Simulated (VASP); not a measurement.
AlP:

```
CELL_PARAMETERS angstrom
0.00000 2.73926 2.73926
2.73926 0.00000 2.73926
2.73926 2.73926 0.00000
ATOMIC_POSITIONS crystal
Al 0.00000 0.00000 0.00000
P 0.25000 0.25000 0.25000
```

Base run:

| Item | Value |
| --- | --- |
| Program | VASP 6.6.1 |
| Functional | r2SCAN |
| Potentials or basis | VASP PAW PBE potentials, release 64 (Al, P) |
| Cutoff | 550 eV |
| k mesh | 6 × 6 × 6 |
| Occupations | gaussian, width 0.01 eV |
| Spin | no spin polarisation |

Its results: band gap on the k mesh 1.93 eV (least direct gap 3.91 eV); pressure -0.3 GPa.

Question: The run is repeated on the same cell with these changes: functional from r2SCAN to PBE-based screened hybrid with 10 % exact exchange; cutoff from 550 eV to 400 eV; k mesh from 6 × 6 × 6 to 4 × 4 × 4. What comes out?

Answer: Band gap on the k mesh 1.79 eV (least direct gap 3.51 eV); pressure 1.1 GPa.

Several settings changed at once.

Caveats: some runs use coarse meshes; the PAW data sets were made with another functional, which shifts forces and pressure a little.

A k mesh can miss the band edges.

Run times: of two timed runs behind this (inputs of 2 atoms), the shorter took 37 s of wall time and the longer 56 s, on one MPI rank of Intel Xeon Platinum 8259CL (Skylake/Cascade Lake). For example: r2SCAN single point, 37 s. Launch command: `mpirun -np 1 vasp_std > vasp.out`. The hosts were shared, so the times are rough.
